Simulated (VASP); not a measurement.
Mn: single point with PBEsol

The system is Mn.

```
CELL_PARAMETERS angstrom
3.85705 0.00000 0.00000
-1.92852 3.34030 0.00000
0.00000 0.00000 2.42100
ATOMIC_POSITIONS crystal
Mn 0.00000 0.00000 0.00000
Mn 0.33333 0.66667 0.50000
Mn 0.66667 0.33333 0.50000
```

This isn't the form of Mn at room conditions, which is a 58-atom cubic cell.

| Item | Value |
| --- | --- |
| Program | VASP 6.6.1 |
| Task | single point |
| Functional | PBEsol |
| Potentials or basis | VASP PAW PBE potentials, release 64 (Mn_pv) |
| Cutoff | 520 eV |
| k mesh | 9 × 9 × 13 |
| Occupations | fermi-dirac, width 0.1 eV |
| Spin | no spin polarisation |
| Dipole correction | no |
| Further INCAR settings | ALGO = Normal; EDIFF = 1e-06; NBANDS = 26 |

The pressure is 0.2 GPa. The band gap on the k mesh is zero (an odd number of electrons rules out a gap without spin polarisation).

Stress tensor (GPa, compression positive):
```
0.25 0.00 0.00
0.00 0.25 0.00
0.00 0.00 0.10
```

Levels at points of the mesh, in eV from the Fermi level:
```csv
k point,band 17,band 18,band 19,band 20,band 21,band 22,band 23,band 24
"(0.00, 0.00, 0.00)",-1.18,-0.58,-0.58,-0.12,-0.12,-0.01,-0.01,2.04
```

Wall time 2.1 min on 1 thread of Intel Xeon 8259CL, on a shared host, peak memory 0.18 GiB.

Caveat: the PAW data sets were made with another functional, which shifts forces and pressure a little; the run has no spin polarisation. Spin polarisation is off, so any magnetic state and its effect on volume and gap are missing.
